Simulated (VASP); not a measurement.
# SnP4 (C2/m) in VASP: single point with PBE

Aim: the single point of SnP4 with PBE.

Program: VASP 6.6.1. These are calculated values, not measurements. Logs are shortened: lines on timing, memory, paths and dates and some standing lists are left out, and cuts for length are marked.

## Step 1: The cell of the first run

Symmetry: C2/m, No. 12, monoclinic system. The conventional cell has a = 6.144 Å, b = 6.126 Å, c = 5.594 Å, α = 90.00°, β = 116.64°, γ = 90.00°. Sn (site symmetry 2/m) has 18 P at 3.19 to 3.68 Å and 4 Sn at 4.34 Å within 4.4 Å. Within 3.2 Å of P (site symmetry m) lie 5 P at 2.37 to 3.11 Å and 1 Sn at 3.19 Å. P (site symmetry 2) has 8 P at 2.37 to 3.07 Å and 2 Sn at 3.19 Å within 3.2 Å.

The cell was generated, and may not be a known phase.

## Step 2: Single point, PBE

The input, INCAR:

```
PREC     = Accurate       # precision mode
ENCUT    = 500            # plane-wave cutoff, eV
EDIFF    = 1E-6           # SCF threshold, eV
ISMEAR   = 0              # smearing method
SIGMA    = 0.2            # smearing width, eV
LREAL    = False          # projectors in reciprocal space
LASPH    = True           # aspherical terms in the spheres
NELM     = 120            # most SCF steps
ALGO     = Normal         # electronic algorithm
ISIF     = 2              # what is computed and relaxed
LWAVE    = False          # write WAVECAR
LCHARG   = False          # write CHGCAR
GGA      = PE             # functional
NBANDS   = 25             # bands
GGA_COMPAT= False
```

The input, KPOINTS:

```
regular mesh
0
Gamma
  4 4 3
```

The input, POSCAR:

```
SnP4
1.0
    3.0651758266     -3.0632229338     -0.2046859098
    3.0651758266      3.0632229338     -0.2046859098
   -3.2945550242      0.0000000000      5.2311143459
Sn P
1 4
Direct
    0.0000000000      0.0000000000      0.0000000000
    0.3629147255      0.3629147255      0.6934997565
    0.6370852745      0.6370852745      0.3065002435
    0.2508792585      0.7491207415      0.5000000000
    0.7491207415      0.2508792585      0.5000000000
```

Potentials or basis: VASP PAW PBE potentials, release 64 (Sn_d, P).

On the command line:

```bash
$ cat potpaw_PBE.64/Sn_d/POTCAR potpaw_PBE.64/P/POTCAR > POTCAR
$ mpirun -np 1 vasp_std > vasp.out
```

OUTCAR:

```text
PREC = Accurate
   ENCUT = 500
   EDIFF = 1E-6
   ISMEAR = 0
   LREAL = False
   LASPH = True
   NELM = 120
   ISIF = 2
   GGA = PE

 ion  position               nearest neighbor table
   1  0.000  0.000  0.000-   5 3.19   4 3.19   5 3.19   4 3.19   3 3.19   2 3.19
   2  0.363  0.363  0.693-   4 2.37   5 2.37   4 2.38   5 2.38   1 3.19
   3  0.637  0.637  0.307-   4 2.37   5 2.37   4 2.38   5 2.38   1 3.19
   4  0.251  0.749  0.500-   2 2.37   3 2.37   3 2.38   2 2.38   1 3.19   1 3.19
   5  0.749  0.251  0.500-   2 2.37   3 2.37   3 2.38   2 2.38   1 3.19   1 3.19

  Warning from LATTYP: Got some problem with cell dimensions!
  Tried to take original basis but could not verify dimensions!
  LATTYP: Found a base centered monoclinic cell.
 ALAT       =     6.1440049380
 B/A-ratio  =     0.9971420807
 C/A-ratio  =     0.9104535072
 COS(beta)  =    -0.4483912342

  Lattice vectors:

 A1 = (  -3.0651758266,   3.0632229338,   0.2046859098)
 A2 = (  -3.0651758266,  -3.0632229338,   0.2046859098)
 A3 = (   2.8357966290,   0.0000000000,   4.8217425263)

Analysis of symmetry for initial positions (statically):
=====================================================================
 Subroutine PRICEL returns:
 Original cell was already a primitive cell.

 Routine SETGRP: Setting up the symmetry group for a
 base centered monoclinic supercell.

 Subroutine GETGRP returns: Found  4 space group operations
 (whereof  4 operations were pure point group operations)
 out of a pool of  4 trial point group operations.

The static configuration has the point symmetry C_2h.

Analysis of symmetry for dynamics (positions and initial velocities):
=====================================================================
 Subroutine PRICEL returns:
 Original cell was already a primitive cell.

 Routine SETGRP: Setting up the symmetry group for a
 base centered monoclinic supercell.

 Subroutine GETGRP returns: Found  4 space group operations
 (whereof  4 operations were pure point group operations)
 out of a pool of  4 trial point group operations.

The dynamic configuration has the point symmetry C_2h.

 Subroutine INISYM returns: Found  4 space group operations
 (whereof  4 operations are pure point group operations),
 and found     1 'primitive' translations

----------------------------------------------------------------------------------------

                                     Primitive cell

  volume of cell :      94.1018

  direct lattice vectors                    reciprocal lattice vectors
     3.065175827 -3.063222934 -0.204685910     0.170284377 -0.163226775  0.107245075
     3.065175827  3.063222934 -0.204685910     0.170284377  0.163226775  0.107245075
    -3.294555024  0.000000000  5.231114346     0.013325961  0.000000000  0.199556546

  length of vectors
     4.338263928  4.338263928  6.182123430     0.259116296  0.259116296  0.200000991

  position of ions in fractional coordinates (direct lattice)
     0.000000000  0.000000000  0.000000000
     0.362914725  0.362914725  0.693499757
     0.637085275  0.637085275  0.306500243
     0.250879258  0.749120742  0.500000000
     0.749120742  0.250879258  0.500000000

  ion indices of the primitive-cell ions
   primitive index   ion index
                 1           1
                 2           2
                 3           3
                 4           4
                 5           5

----------------------------------------------------------------------------------------

 KPOINTS: regular mesh

Automatic generation of k-mesh.
 Grid dimensions read from file:
 generate k-points for:    4    4    3

 Generating k-lattice:

  Cartesian coordinates                     Fractional coordinates (reciprocal lattice)
     0.042571094 -0.040806694  0.026811269     0.250000000  0.000000000  0.000000000
     0.042571094  0.040806694  0.026811269     0.000000000  0.250000000  0.000000000
     0.004441987  0.000000000  0.066518849     0.000000000  0.000000000  0.333333333

  Length of vectors
     0.064779074  0.064779074  0.066666997

  Shift w.r.t. Gamma in fractional coordinates (k-lattice)
     0.000000000  0.000000000  0.000000000

 Subroutine IBZKPT returns following result:
 ===========================================

 Found     17 irreducible k-points:

 Following reciprocal coordinates:
            Coordinates               Weight
  0.000000  0.000000  0.000000      1.000000
  0.250000 -0.000000  0.000000      4.000000
  0.500000 -0.000000  0.000000      2.000000
  0.250000  0.250000 -0.000000      2.000000
  0.500000  0.250000 -0.000000      4.000000
 -0.250000  0.250000  0.000000      2.000000
[... 9 lines left out ...]
 -0.250000  0.500000  0.333333      4.000000
 -0.250000 -0.250000  0.333333      2.000000
   k-points           NKPTS =     17   k-points in BZ     NKDIM =     17   number of bands    NBANDS=     25
   number of dos      NEDOS =    301   number of ions     NIONS =      5
   total plane-waves  NPLWV =  49152
   dimension x,y,z NGX =    32 NGY =   32 NGZ =   48
   dimension x,y,z NGXF=    64 NGYF=   64 NGZF=   96
   ions per type =               1   4
   NGX,Y,Z   is equivalent  to a cutoff of  12.26, 12.26, 12.91 a.u.
   NGXF,Y,Z  is equivalent  to a cutoff of  24.53, 24.53, 25.82 a.u.
 SYSTEM =  unknown system
   PREC   = accura    normal or accurate (medium, high low for compatibility)
   ISTART =      0    job   : 0-new  1-cont  2-samecut
   ICHARG =      2    charge: 1-file 2-atom 10-const
   ISPIN  =      1    spin polarized calculation?
   LNONCOLLINEAR =      F non collinear calculations
   LSORBIT =      F    spin-orbit coupling
   LASPH  =      T    aspherical Exc in radial PAW
   ENCUT  =  500.0 eV  36.75 Ry    6.06 a.u.   7.91  7.91 11.27*2*pi/ulx,y,z
   NELM   =    120;   NELMIN=  2; NELMDL= -5     # of ELM steps
   EDIFF  = 0.1E-05   stopping-criterion for ELM
   LREAL  =      F    real-space projection
   EDIFFG = 0.1E-04   stopping-criterion for IOM
   NSW    =      0    number of steps for IOM
   IBRION =     -1    ionic relax: 0-MD 1-quasi-New 2-CG
   NFREE  =      0    steps in history (QN), initial steepest desc. (CG)
   ISIF   =      2    stress and relaxation
   ISYM   =      2    0-nonsym 1-usesym 2-fastsym
   POTIM  = 0.5000    time-step for ionic-motion
   TEBEG  =    0.0;   TEEND  =   0.0 temperature during run
   PSTRESS=    0.0 pullay stress
   NELECT =      34.0000    total number of electrons
   NUPDOWN=      -1.0000    fix difference up-down
   EMIN   =  10.00;   EMAX   =-10.00  energy-range for DOS
   EFERMI =   0.00;   METHOD = LEGACY
   ISMEAR =     0;   SIGMA  =   0.20  broadening in eV -4-tet -1-fermi 0-gaus
   EFERMI_NEDOS =   21; number of points for ismear=-14 and -15
   IALGO  =     38    algorithm
   IMIX   =      4    mixing-type and parameters
     AMIX     =   0.40;   BMIX     =  1.00
     AMIX_MAG =   1.60;   BMIX_MAG =  1.00
  volume/ion in A,a.u.               =      18.82       127.01
  Fermi-wavevector in a.u.,A,eV,Ry     =   1.166009  2.203437 18.498159  1.359576
  Thomas-Fermi vector in A             =   2.302527
   LORBIT       =      0    0 simple, 1 ext, 2 COOP (PROOUT), +10 PAW based schemes
   GGA     = PE    functional components
   LHFCALC =     F    Hartree Fock is set to
   AEXX    =    0.0000 exact exchange contribution
   IVDW    =     0    specifies the selected vdW correction
   LEPSILON=     F    determine dielectric tensor
   LRPA    =     F    only Hartree local field effects (RPA)
 non-spin polarized calculation
 Gauss-broadening in eV      SIGMA  =   0.20
  energy-cutoff  :      500.00
  volume of cell :       94.10
 maximum number of plane-waves:      2396
   NGX = 15   NGY = 15   NGZ = 23

 number of electron      34.0000004 magnetization

 Free energy of the ion-electron system (eV)
  ---------------------------------------------------
  ext. energy  EPLUGINS =         0.00000000
  ---------------------------------------------------
  free energy    TOTEN  =       -23.66205660 eV

  energy without entropy =      -23.62296674  energy(sigma->0) =      -23.64251167

 E-fermi :   8.1479     XC(G=0): -10.5209

 val. band max:        8.1159169638   @ k =   0.5000   0.2500  -0.0000
 cond. band min:       8.1602634531   @ k =  -0.2500   0.5000   0.3333
 fundamental gap:      0.0443464893
 Fermi energy:         8.1479281864

 k-point     1 :       0.0000    0.0000    0.0000
  band No.  band energies     occupation
      1     -13.7009      2.00000
      2     -13.6937      2.00000
      3     -13.6936      2.00000
      4     -13.6862      2.00000
      5     -13.6764      2.00000
      6      -7.5734      2.00000
[... 17 lines left out ...]
     24      12.8914      0.00000
     25      13.7856      0.00000

 k-point     2 :       0.2500   -0.0000    0.0000
  band No.  band energies     occupation
      1     -13.7000      2.00000
      2     -13.6946      2.00000
      3     -13.6934      2.00000
      4     -13.6826      2.00000
      5     -13.6779      2.00000
      6      -7.0832      2.00000
[... 17 lines left out ...]
     24      12.9022      0.00000
     25      13.4281      0.00000

 k-point     3 :       0.5000   -0.0000    0.0000
  band No.  band energies     occupation
      1     -13.7010      2.00000
      2     -13.6947      2.00000
      3     -13.6932      2.00000
      4     -13.6798      2.00000
      5     -13.6776      2.00000
      6      -5.7852      2.00000
[... 17 lines left out ...]
     24      12.4364      0.00000
     25      12.9504      0.00000

 k-point     4 :       0.2500    0.2500   -0.0000
  band No.  band energies     occupation
      1     -13.6994      2.00000
      2     -13.6950      2.00000
      3     -13.6930      2.00000
      4     -13.6798      2.00000
      5     -13.6792      2.00000
      6      -6.5384      2.00000
[... 17 lines left out ...]
     24      12.4480      0.00000
     25      12.6865      0.00000

 k-point     5 :       0.5000    0.2500   -0.0000
  band No.  band energies     occupation
      1     -13.7020      2.00000
      2     -13.6950      2.00000
      3     -13.6918      2.00000
      4     -13.6817      2.00000
      5     -13.6749      2.00000
      6      -5.3580      2.00000
[... 17 lines left out ...]
     24      12.8381      0.00000
     25      13.1407      0.00000

 k-point     6 :      -0.2500    0.2500    0.0000
  band No.  band energies     occupation
      1     -13.7016      2.00000
      2     -13.6943      2.00000
      3     -13.6926      2.00000
      4     -13.6798      2.00000
      5     -13.6792      2.00000
      6      -6.6741      2.00000
[... 17 lines left out ...]
     24      12.5637      0.00000
     25      14.1401      0.00000
[... 197 lines left out ...]
 k-point    14 :      -0.2500    0.2500    0.3333
  band No.  band energies     occupation
      1     -13.6997      2.00000
      2     -13.6953      2.00000
      3     -13.6926      2.00000
      4     -13.6796      2.00000
      5     -13.6793      2.00000
      6      -6.5029      2.00000
[... 17 lines left out ...]
     24      12.9012      0.00000
     25      13.0351      0.00000

 k-point    15 :       0.5000    0.5000    0.3333
  band No.  band energies     occupation
      1     -13.7018      2.00000
      2     -13.6971      2.00000
      3     -13.6912      2.00000
      4     -13.6830      2.00000
      5     -13.6711      2.00000
      6      -4.1341      2.00000
[... 17 lines left out ...]
     24      12.0859      0.00000
     25      12.5277      0.00000

 k-point    16 :      -0.2500    0.5000    0.3333
  band No.  band energies     occupation
      1     -13.7008      2.00000
      2     -13.6960      2.00000
      3     -13.6924      2.00000
      4     -13.6812      2.00000
      5     -13.6749      2.00000
      6      -5.3719      2.00000
[... 17 lines left out ...]
     24      12.6397      0.00000
     25      13.1104      0.00000

 k-point    17 :      -0.2500   -0.2500    0.3333
  band No.  band energies     occupation
      1     -13.7009      2.00000
      2     -13.6949      2.00000
      3     -13.6928      2.00000
      4     -13.6796      2.00000
      5     -13.6792      2.00000
      6      -6.6757      2.00000
[... 17 lines left out ...]
     24      13.1705      0.00000
     25      14.0352      0.00000

------------------------ aborting loop because EDIFF is reached ----------------------------------------

  FORCE on cell =-STRESS in cart. coord.  units (eV):
  Direction    XX          YY          ZZ          XY          YZ          ZX
  --------------------------------------------------------------------------------------
  -------------------------------------------------------------------------------------
  Total       -0.3623044     -0.5142490     -0.3176021      0.0000000      0.0000000     -0.1136317
  in kB       -6.1685934     -8.7556020     -5.4074924      0.0000000      0.0000000     -1.9346938
  external PRESSURE =      -6.7772293 kB  Pullay stress =       0.0000000 kB

 VOLUME and BASIS-vectors are now :
 -----------------------------------------------------------------------------
  energy-cutoff  :      500.00
  volume of cell :       94.10
      direct lattice vectors                 reciprocal lattice vectors
     3.065175827 -3.063222934 -0.204685910     0.170284377 -0.163226775  0.107245075
     3.065175827  3.063222934 -0.204685910     0.170284377  0.163226775  0.107245075
    -3.294555024  0.000000000  5.231114346     0.013325961  0.000000000  0.199556546

 POSITION                                       TOTAL-FORCE (eV/Angst)
 -----------------------------------------------------------------------------------
      0.00000      0.00000      0.00000        -0.000000      0.000000     -0.000000
     -0.05998      0.00000      3.47921        -0.001032      0.000000     -0.072324
      2.89577      0.00000      1.34253         0.001032      0.000000      0.072324
      1.41790      1.52622      2.41087        -0.000000      0.068256      0.000000
      1.41790     -1.52622      2.41087        -0.000000     -0.068256     -0.000000
 -----------------------------------------------------------------------------------
    total drift:                                0.000000      0.000000     -0.000000

  FREE ENERGIE OF THE ION-ELECTRON SYSTEM (eV)
  ---------------------------------------------------
  free  energy   TOTEN  =       -23.6620565996 eV

  energy  without entropy=      -23.6229667381  energy(sigma->0) =      -23.64251167
```

It took 32 s on 1 thread of Intel Xeon 8481C, shared host; peak memory 0.22 GiB.

Results:

```
Free energy            : -23.6621 eV
Pressure               : -0.7 GPa
Largest force          : 0.072 eV/Å
Band gap on the k mesh : zero (bands 17 and 18 overlap by 0.97 eV)
```

Forces on the atoms (eV/Å):
```
Sn   0.000  0.000  0.000
P   -0.001  0.000 -0.072
P    0.001  0.000  0.072
P    0.000  0.068  0.000
P    0.000 -0.068  0.000
```

Stress tensor (GPa, compression positive):
```
-0.62  0.00 -0.19
 0.00 -0.88  0.00
-0.19  0.00 -0.54
```

Caveat: the k points lie up to 0.42 Å⁻¹ apart, too coarse for converged energies and pressures of a metal; spin-orbit coupling is left out, which moves the levels of the heavy elements.

The gap in the log of VASP goes by the Fermi energy; the results here count the filled bands.